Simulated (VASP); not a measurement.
Here is a VASP 6.6.1 calculation.

File INCAR:

```
PREC = Accurate ; ENCUT = 600
EDIFF = 1E-6 ; ISMEAR = 0
SIGMA = 0.15 ; LREAL = F
LASPH = T ; NELM = 120
ALGO = Normal ; ISIF = 2
LWAVE = F ; LCHARG = T
GGA = PE ; LELF = T
LVHAR = T ; NBANDS = 34
GGA_COMPAT = F
```

Contents of KPOINTS:

```
regular mesh
0
Gamma
  4 4 4
```

The input POSCAR:

```
Ga2SnO2
1.0
   -2.1312069821      2.1312069821      4.9054619514
    2.1312069821     -2.1312069821      4.9054619514
    2.1312069821      2.1312069821     -4.9054619514
Ga Sn O
2 1 2
Direct
    0.2500000000      0.7500000000      0.5000000000
    0.7500000000      0.2500000000      0.5000000000
    0.0000000000      0.0000000000      0.0000000000
    0.7296185497      0.7296185497      0.0000000000
    0.2703814503      0.2703814503      0.0000000000
```

Potentials or basis: VASP PAW PBE potentials, release 64 (Ga_d, Sn_d, O).

Launch:

```bash
$ cat potpaw_PBE.64/Ga_d/POTCAR potpaw_PBE.64/Sn_d/POTCAR potpaw_PBE.64/O/POTCAR > POTCAR
$ mpirun -np 1 vasp_std > vasp.out
```

Problem. Predict the largest force.

Solution. 0.042 eV/Å.

Problem. Estimate the band gap on the k mesh.

Solution. Zero (bands 26 and 27 overlap by 0.97 eV).

Problem. Estimate the pressure.

Solution. 0.1 GPa.

Forces in eV/Å, atoms in the order of the input:
```
Ga   0.000  0.000  0.000
Ga   0.000  0.000  0.000
Sn   0.000  0.000  0.000
O    0.000  0.000  0.042
O    0.000  0.000 -0.042
```

Caveat: the k points lie up to 0.40 Å⁻¹ apart, too coarse for converged energies and pressures of a metal; spin-orbit coupling is left out, which moves the levels of the heavy elements.

The PBE single point behind this (5 atoms in its input) took 2.7 min on one MPI rank of Intel Xeon (Emerald Rapids). The host was shared with other jobs.
